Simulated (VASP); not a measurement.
Input of a VASP 6.6.1 run:

Contents of POSCAR:

```
RbZnCl3
1.0
    4.9380677922      0.0000000000      0.0000000000
    0.0000000000      4.9380677922      0.0000000000
    0.0000000000      0.0000000000      4.9380677922
Rb Zn Cl
1 1 3
Direct
    0.0000000000      0.0000000000      0.0000000000
    0.5000000000      0.5000000000      0.5000000000
    0.5000000000      0.5000000000      0.0000000000
    0.5000000000      0.0000000000      0.5000000000
    0.0000000000      0.5000000000      0.5000000000
```

File INCAR.step1:

```
SYSTEM = RbZnCl3
PREC = Accurate
ENCUT = 550
ISMEAR = 0
SIGMA = 0.01
LREAL = .False.
LASPH = .True.
NELM = 120
NBANDS = 29
GGA = PE
ALGO = Normal
EDIFF = 1E-5
LWAVE = .True.
LCHARG = .False.
GGA_COMPAT = .False.
```

INCAR.step2

```
SYSTEM = RbZnCl3
PREC = Accurate
ENCUT = 550
EDIFF = 1E-6
ISMEAR = 0
SIGMA = 0.01
LREAL = .False.
LASPH = .True.
NELM = 120
ALGO = Normal
ISIF = 2
LWAVE = .False.
LCHARG = .False.
METAGGA = R2SCAN
LMIXTAU = .True.
NBANDS = 29
ISTART = 1
GGA_COMPAT = .False.
```

The input KPOINTS:

```
regular mesh
0
Gamma
  4 4 4
  0 0 0
```

Potentials or basis: VASP PAW PBE potentials, release 64 (Rb_sv, Zn, Cl).

Launch:

```sh
$ cat potpaw_PBE.64/Rb_sv/POTCAR potpaw_PBE.64/Zn/POTCAR potpaw_PBE.64/Cl/POTCAR > POTCAR
$ cp INCAR.step1 INCAR
$ mpirun -np 1 vasp_std > vasp.out
$ cp INCAR.step2 INCAR
$ mpirun -np 1 vasp_std > vasp.out
```

(1) Estimate the band gap on the k mesh.

(2) What does it give for the pressure?

Results:

(1) 2.19 eV (least direct gap 2.63 eV).

(2) 0.1 GPa.

Caveat: the PAW data sets were made with another functional, which shifts forces and pressure a little.

Cost: the r2SCAN single point behind this (5 atoms in its input) needed 2.6 min on one MPI rank of Intel Xeon (Emerald Rapids). The host was shared with other jobs.
